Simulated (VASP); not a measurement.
# Hg2TeF2 (P3m1) in VASP: single point with PBE

Aim: the single point of Hg2TeF2 with PBE.

Everything below comes from runs of VASP 6.6.1. Logs are shortened: lines on timing, memory, paths and dates and some standing lists are left out, and cuts for length are marked.

## 1. The cell of the first run

The structure is trigonal, space group P3m1 (No. 156). The conventional cell has a = 4.625 Å, b = 4.625 Å, c = 5.832 Å, α = 90.00°, β = 90.00°, γ = 120.00°. Hg (site symmetry 3m) has 6 F at 2.68 to 2.79 Å and 2 Te at 2.78 to 3.05 Å and 3 Hg at 3.45 Å within 3.5 Å. Hg (site symmetry 3m) has 4 F at 2.34 to 3.01 Å and 3 Te at 2.81 Å within 3.1 Å. Te (site symmetry 3m) has 5 Hg at 2.78 to 3.05 Å and 6 F at 3.49 to 3.74 Å within 3.8 Å. F (site symmetry 3m) has 4 Hg at 2.34 to 2.68 Å and 3 F at 2.84 Å within 3.1 Å. Within 3.7 Å of F (site symmetry 3m) lie 6 Hg at 2.79 to 3.01 Å and 3 F at 2.84 Å and 3 Te at 3.49 Å.

The cell was generated, and may not be a known phase.

## 2. Single point, PBE

The input, INCAR:

```
SYSTEM = Hg2TeF2
PREC = Accurate ; ENCUT = 600
EDIFF = 1E-6 ; ISMEAR = 0
SIGMA = 0.15 ; LREAL = .False.
LASPH = .True. ; NELM = 120
ALGO = Normal ; ISIF = 2
LWAVE = .False. ; LCHARG = .False.
GGA = PE ; NBANDS = 30
GGA_COMPAT = .False.
```

The input, KPOINTS:

```
Automatic mesh
0
Gamma
  3 3 3
  0 0 0
```

The input, POSCAR:

```
Hg2TeF2
1.0
    4.6249052569      0.0000000000      0.0000000000
   -2.3124526285      4.0052854426      0.0000000000
    0.0000000000      0.0000000000      5.8317958842
Hg Te F
2 1 2
Direct
    0.3333333333      0.6666666667      0.8512731958
    0.6666666667      0.3333333333      0.4773668492
    0.3333333333      0.6666666667      0.3284624783
    0.6666666667      0.3333333333     -0.1206944998
    0.0000000000      0.0000000000      0.7141388866
```

Potentials or basis: VASP PAW PBE potentials, release 64 (Hg, Te, F).

Run with:

```bash
cat potpaw_PBE.64/Hg/POTCAR potpaw_PBE.64/Te/POTCAR potpaw_PBE.64/F/POTCAR > POTCAR
mpirun -np 1 vasp_std > vasp.out
```

OUTCAR:

```text
SYSTEM = Hg2TeF2
   PREC = Accurate
   ENCUT = 600
   EDIFF = 1E-6
   ISMEAR = 0
   LREAL = .False.
   LASPH = .True.
   NELM = 120
   ISIF = 2
   GGA = PE

 ion  position               nearest neighbor table
   1  0.333  0.667  0.851-   4 2.68   4 2.68   4 2.68   3 2.78   5 2.79   5 2.79   5 2.79   3 3.05
                             2 3.45   2 3.45   2 3.45
   2  0.667  0.333  0.477-   4 2.34   3 2.81   3 2.81   3 2.81   1 3.45   1 3.45   1 3.45
   3  0.333  0.667  0.328-   1 2.78   2 2.81   2 2.81   2 2.81   1 3.05
   4  0.667  0.333  0.879-   2 2.34   1 2.68   1 2.68   1 2.68
   5  0.000  0.000  0.714-   1 2.79   1 2.79   1 2.79

  LATTYP: Found a hexagonal cell.
 ALAT       =     4.6249052569
 C/A-ratio  =     1.2609546705

  Lattice vectors:

 A1 = (   4.6249052569,   0.0000000000,   0.0000000000)
 A2 = (  -2.3124526285,   4.0052854426,   0.0000000000)
 A3 = (   0.0000000000,   0.0000000000,   5.8317958842)

Analysis of symmetry for initial positions (statically):
=====================================================================
 Subroutine PRICEL returns:
 Original cell was already a primitive cell.

 Routine SETGRP: Setting up the symmetry group for a
 hexagonal supercell.

 Subroutine GETGRP returns: Found  6 space group operations
 (whereof  6 operations were pure point group operations)
 out of a pool of 24 trial point group operations.

The static configuration has the point symmetry C_3v.

Analysis of symmetry for dynamics (positions and initial velocities):
=====================================================================
 Subroutine PRICEL returns:
 Original cell was already a primitive cell.

 Routine SETGRP: Setting up the symmetry group for a
 hexagonal supercell.

 Subroutine GETGRP returns: Found  6 space group operations
 (whereof  6 operations were pure point group operations)
 out of a pool of 24 trial point group operations.

The dynamic configuration has the point symmetry C_3v.

 Subroutine INISYM returns: Found  6 space group operations
 (whereof  6 operations are pure point group operations),
 and found     1 'primitive' translations

----------------------------------------------------------------------------------------

                                     Primitive cell

  volume of cell :     108.0286

  direct lattice vectors                    reciprocal lattice vectors
     4.624905257  0.000000000  0.000000000     0.216220645  0.124835048  0.000000000
    -2.312452628  4.005285443  0.000000000     0.000000000  0.249670096  0.000000000
     0.000000000  0.000000000  5.831795884     0.000000000  0.000000000  0.171473766

  length of vectors
     4.624905257  4.624905257  5.831795884     0.249670096  0.249670096  0.171473766

  position of ions in fractional coordinates (direct lattice)
     0.333333333  0.666666667  0.851273196
     0.666666667  0.333333333  0.477366849
     0.333333333  0.666666667  0.328462478
     0.666666667  0.333333333  0.879305500
     0.000000000  0.000000000  0.714138887

  ion indices of the primitive-cell ions
   primitive index   ion index
                 1           1
                 2           2
                 3           3
                 4           4
                 5           5

----------------------------------------------------------------------------------------

 KPOINTS: Automatic mesh

Automatic generation of k-mesh.
 Grid dimensions read from file:
 generate k-points for:    3    3    3

 Generating k-lattice:

  Cartesian coordinates                     Fractional coordinates (reciprocal lattice)
     0.072073548  0.041611683  0.000000000     0.333333333 -0.000000000  0.000000000
     0.000000000  0.083223365  0.000000000     0.000000000  0.333333333  0.000000000
     0.000000000  0.000000000  0.057157922     0.000000000  0.000000000  0.333333333

  Length of vectors
     0.083223365  0.083223365  0.057157922

  Shift w.r.t. Gamma in fractional coordinates (k-lattice)
     0.000000000  0.000000000  0.000000000

 Subroutine IBZKPT returns following result:
 ===========================================

 Found      7 irreducible k-points:

 Following reciprocal coordinates:
            Coordinates               Weight
  0.000000  0.000000  0.000000      1.000000
  0.333333 -0.000000  0.000000      6.000000
  0.333333  0.333333  0.000000      2.000000
  0.000000  0.000000  0.333333      2.000000
  0.333333 -0.000000  0.333333      6.000000
  0.000000  0.333333  0.333333      6.000000
  0.333333  0.333333  0.333333      4.000000
   k-points           NKPTS =      7   k-points in BZ     NKDIM =      7   number of bands    NBANDS=     30
   number of dos      NEDOS =    301   number of ions     NIONS =      5
   total plane-waves  NPLWV =  76800
   dimension x,y,z NGX =    40 NGY =   40 NGZ =   48
   dimension x,y,z NGXF=    80 NGYF=   80 NGZF=   96
   ions per type =               2   1   2
   NGX,Y,Z   is equivalent  to a cutoff of  14.38, 14.38, 13.68 a.u.
   NGXF,Y,Z  is equivalent  to a cutoff of  28.76, 28.76, 27.37 a.u.
 SYSTEM =  Hg2TeF2
   PREC   = accura    normal or accurate (medium, high low for compatibility)
   ISTART =      0    job   : 0-new  1-cont  2-samecut
   ICHARG =      2    charge: 1-file 2-atom 10-const
   ISPIN  =      1    spin polarized calculation?
   LNONCOLLINEAR =      F non collinear calculations
   LSORBIT =      F    spin-orbit coupling
   LASPH  =      T    aspherical Exc in radial PAW
   ENCUT  =  600.0 eV  44.10 Ry    6.64 a.u.   9.24  9.24 11.65*2*pi/ulx,y,z
   NELM   =    120;   NELMIN=  2; NELMDL= -5     # of ELM steps
   EDIFF  = 0.1E-05   stopping-criterion for ELM
   LREAL  =      F    real-space projection
   EDIFFG = 0.1E-04   stopping-criterion for IOM
   NSW    =      0    number of steps for IOM
   IBRION =     -1    ionic relax: 0-MD 1-quasi-New 2-CG
   NFREE  =      0    steps in history (QN), initial steepest desc. (CG)
   ISIF   =      2    stress and relaxation
   ISYM   =      2    0-nonsym 1-usesym 2-fastsym
   POTIM  = 0.5000    time-step for ionic-motion
   TEBEG  =    0.0;   TEEND  =   0.0 temperature during run
   PSTRESS=    0.0 pullay stress
   NELECT =      44.0000    total number of electrons
   NUPDOWN=      -1.0000    fix difference up-down
   EMIN   =  10.00;   EMAX   =-10.00  energy-range for DOS
   EFERMI =   0.00;   METHOD = LEGACY
   ISMEAR =     0;   SIGMA  =   0.15  broadening in eV -4-tet -1-fermi 0-gaus
   EFERMI_NEDOS =   21; number of points for ismear=-14 and -15
   IALGO  =     38    algorithm
   IMIX   =      4    mixing-type and parameters
     AMIX     =   0.40;   BMIX     =  1.00
     AMIX_MAG =   1.60;   BMIX_MAG =  1.00
  volume/ion in A,a.u.               =      21.61       145.80
  Fermi-wavevector in a.u.,A,eV,Ry     =   1.213518  2.293216 20.036288  1.472626
  Thomas-Fermi vector in A             =   2.348967
   LORBIT       =      0    0 simple, 1 ext, 2 COOP (PROOUT), +10 PAW based schemes
   GGA     = PE    functional components
   LHFCALC =     F    Hartree Fock is set to
   AEXX    =    0.0000 exact exchange contribution
   IVDW    =     0    specifies the selected vdW correction
   LEPSILON=     F    determine dielectric tensor
   LRPA    =     F    only Hartree local field effects (RPA)
 non-spin polarized calculation
 Gauss-broadening in eV      SIGMA  =   0.15
  energy-cutoff  :      600.00
  volume of cell :      108.03
 maximum number of plane-waves:      3623
 NGX is ok and might be reduce to    40

 number of electron      44.0000008 magnetization

 Free energy of the ion-electron system (eV)
  ---------------------------------------------------
  ext. energy  EPLUGINS =         0.00000000
  ---------------------------------------------------
  free energy    TOTEN  =       -10.88122667 eV

  energy without entropy =      -10.86970016  energy(sigma->0) =      -10.87546341

 E-fermi :   1.7698     XC(G=0):  -9.5051

 val. band max:        1.6941357465   @ k =   0.0000   0.0000   0.3333
 cond. band min:       2.0513751536   @ k =   0.3333  -0.0000   0.0000
 fundamental gap:      0.3572394072
 Fermi energy:         1.7698025134

 k-point     1 :       0.0000    0.0000    0.0000
  band No.  band energies     occupation
      1     -19.6715      2.00000
      2     -18.7900      2.00000
      3      -9.7978      2.00000
      4      -4.9612      2.00000
      5      -4.9612      2.00000
      6      -4.5807      2.00000
[... 22 lines left out ...]
     29       9.9439      0.00000
     30      11.2577      0.00000

 k-point     2 :       0.3333   -0.0000    0.0000
  band No.  band energies     occupation
      1     -19.6387      2.00000
      2     -18.8134      2.00000
      3      -9.5700      2.00000
      4      -4.7550      2.00000
      5      -4.7363      2.00000
      6      -4.5837      2.00000
[... 22 lines left out ...]
     29      10.1196      0.00000
     30      11.3301      0.00000

 k-point     3 :       0.3333    0.3333    0.0000
  band No.  band energies     occupation
      1     -19.6231      2.00000
      2     -18.8237      2.00000
      3      -9.4438      2.00000
      4      -4.6762      2.00000
      5      -4.5948      2.00000
      6      -4.5591      2.00000
[... 22 lines left out ...]
     29       9.5925      0.00000
     30      10.2654      0.00000

 k-point     4 :       0.0000    0.0000    0.3333
  band No.  band energies     occupation
      1     -19.6690      2.00000
      2     -18.7901      2.00000
      3      -9.6535      2.00000
      4      -5.0846      2.00000
      5      -5.0198      2.00000
      6      -5.0198      2.00000
[... 22 lines left out ...]
     29       9.2631      0.00000
     30       9.4470      0.00000

 k-point     5 :       0.3333   -0.0000    0.3333
  band No.  band energies     occupation
      1     -19.6364      2.00000
      2     -18.8133      2.00000
      3      -9.4053      2.00000
      4      -5.0956      2.00000
      5      -4.8031      2.00000
      6      -4.7263      2.00000
[... 22 lines left out ...]
     29      10.1582      0.00000
     30      10.3622      0.00000

 k-point     6 :       0.0000    0.3333    0.3333
  band No.  band energies     occupation
      1     -19.6364      2.00000
      2     -18.8133      2.00000
      3      -9.4037      2.00000
      4      -5.0966      2.00000
      5      -4.7883      2.00000
      6      -4.7529      2.00000
[... 22 lines left out ...]
     29      10.2297      0.00000
     30      10.3904      0.00000

 k-point     7 :       0.3333    0.3333    0.3333
  band No.  band energies     occupation
      1     -19.6209      2.00000
      2     -18.8236      2.00000
      3      -9.2658      2.00000
      4      -5.0594      2.00000
      5      -4.6569      2.00000
      6      -4.6038      2.00000
[... 22 lines left out ...]
     29      10.0756      0.00000
     30      10.5546      0.00000

------------------------ aborting loop because EDIFF is reached ----------------------------------------

  FORCE on cell =-STRESS in cart. coord.  units (eV):
  Direction    XX          YY          ZZ          XY          YZ          ZX
  --------------------------------------------------------------------------------------
  -------------------------------------------------------------------------------------
  Total        0.0130147      0.0130147      0.3343803     -0.0000000      0.0000000     -0.0000000
  in kB        0.1930218      0.1930218      4.9592116     -0.0000000      0.0000000     -0.0000000
  external PRESSURE =       1.7817517 kB  Pullay stress =       0.0000000 kB

 VOLUME and BASIS-vectors are now :
 -----------------------------------------------------------------------------
  energy-cutoff  :      600.00
  volume of cell :      108.03
      direct lattice vectors                 reciprocal lattice vectors
     4.624905257  0.000000000  0.000000000     0.216220645  0.124835048  0.000000000
    -2.312452628  4.005285443  0.000000000     0.000000000  0.249670096  0.000000000
     0.000000000  0.000000000  5.831795884     0.000000000  0.000000000  0.171473766

 POSITION                                       TOTAL-FORCE (eV/Angst)
 -----------------------------------------------------------------------------------
     -0.00000      2.67019      4.96445        -0.000000     -0.000000     -0.000362
      2.31245      1.33510      2.78391        -0.000000     -0.000000     -0.083260
     -0.00000      2.67019      1.91553        -0.000000      0.000000      0.011217
      2.31245      1.33510      5.12793         0.000000      0.000000      0.036034
      0.00000      0.00000      4.16471        -0.000000      0.000000      0.036372
 -----------------------------------------------------------------------------------
    total drift:                               -0.000001      0.000001     -0.000068

  FREE ENERGIE OF THE ION-ELECTRON SYSTEM (eV)
  ---------------------------------------------------
  free  energy   TOTEN  =       -10.8812266672 eV

  energy  without entropy=      -10.8697001562  energy(sigma->0) =      -10.87546341
```

It took 42 s on 1 thread of Intel Xeon 8481C, shared host; peak memory 0.26 GiB.

What came out:

```
Free energy            : -10.8812 eV
Pressure               : 0.2 GPa
Largest force          : 0.083 eV/Å
Band gap on the k mesh : zero (bands 22 and 23 overlap by 0.11 eV)
```

Forces on the atoms (eV/Å):
```
Hg   0.000  0.000  0.000
Hg   0.000  0.000 -0.083
Te   0.000  0.000  0.011
F    0.000  0.000  0.036
F    0.000  0.000  0.036
```

Levels at points of the mesh, in eV from the Fermi level:
| k point | band 18 | band 19 | band 20 | band 21 | band 22 | band 23 | band 24 | band 25 | band 26 | band 27 |
| --- | --- | --- | --- | --- | --- | --- | --- | --- | --- | --- |
| (0.00, 0.00, 0.00) | -2.05 | -2.05 | -1.51 | -1.09 | -0.19 | -0.19 | 0.65 | 5.64 | 5.64 | 7.26 |

Caveat: the k points lie up to 0.52 Å⁻¹ apart; spin-orbit coupling is left out, which moves the levels of the heavy elements.

The gap in the log of VASP goes by the Fermi energy; the results here count the filled bands.